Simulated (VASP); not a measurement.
Wanted: the native input for a VASP 6.6.1 run.

| Property | Result |
| --- | --- |
| Task | single point |
| Functional | PBE |
| Potentials or basis | VASP PAW PBE potentials, release 64 (As, S) |
| Cutoff | 500 eV |
| k mesh | 4 × 4 × 4 |
| Occupations | gaussian, width 0.1 eV |
| Spin | no spin polarisation |
| Dipole correction | no |
| Further INCAR settings | ALGO = Normal; EDIFF = 1e-06; NBANDS = 21 |

The structure of As4S lies in POSCAR:

```
As4S
1.0
    4.9457716000      0.0000000000      0.0000000000
    0.0000000000      4.9457716000      0.0000000000
    0.0000000000      0.0000000000      4.9457716000
As S
4 1
Direct
    0.0000000000      0.0000000000      0.0000000000
    0.5000000000      0.5000000000      0.0000000000
    0.5000000000      0.0000000000      0.5000000000
    0.0000000000      0.5000000000      0.5000000000
    0.5000000000      0.5000000000      0.5000000000
```

The cell was generated, and may not be a known phase.

One way to write it, as run:

INCAR

```
SYSTEM = As4S
PREC = Accurate
ENCUT = 500
EDIFF = 1E-6
ISMEAR = 0
SIGMA = 0.1
LREAL = .FALSE.
LASPH = .TRUE.
NELM = 120
ALGO = Normal
ISIF = 2
LWAVE = .FALSE.
LCHARG = .TRUE.
GGA = PE
LELF = .TRUE.
LVHAR = .TRUE.
NBANDS = 21
GGA_COMPAT = .FALSE.
```

KPOINTS

```
Automatic mesh
0
G
  4 4 4
  0 0 0
```

Potentials or basis: VASP PAW PBE potentials, release 64 (As, S).

Command:

```sh
$ cat potpaw_PBE.64/As/POTCAR potpaw_PBE.64/S/POTCAR > POTCAR
$ mpirun -np 1 vasp_std > vasp.out
```

Results of the run:

| Property | Result |
| --- | --- |
| Pressure | -4.0 GPa |
| Band gap on the k mesh | zero (bands 13 and 14 overlap by 1.35 eV) |

Caveat: the cell stands under tension.

It took 25 s on 1 thread of Intel(R) Xeon(R) Processor (Emerald Rapids), on a shared host, peak memory 0.2 GiB.
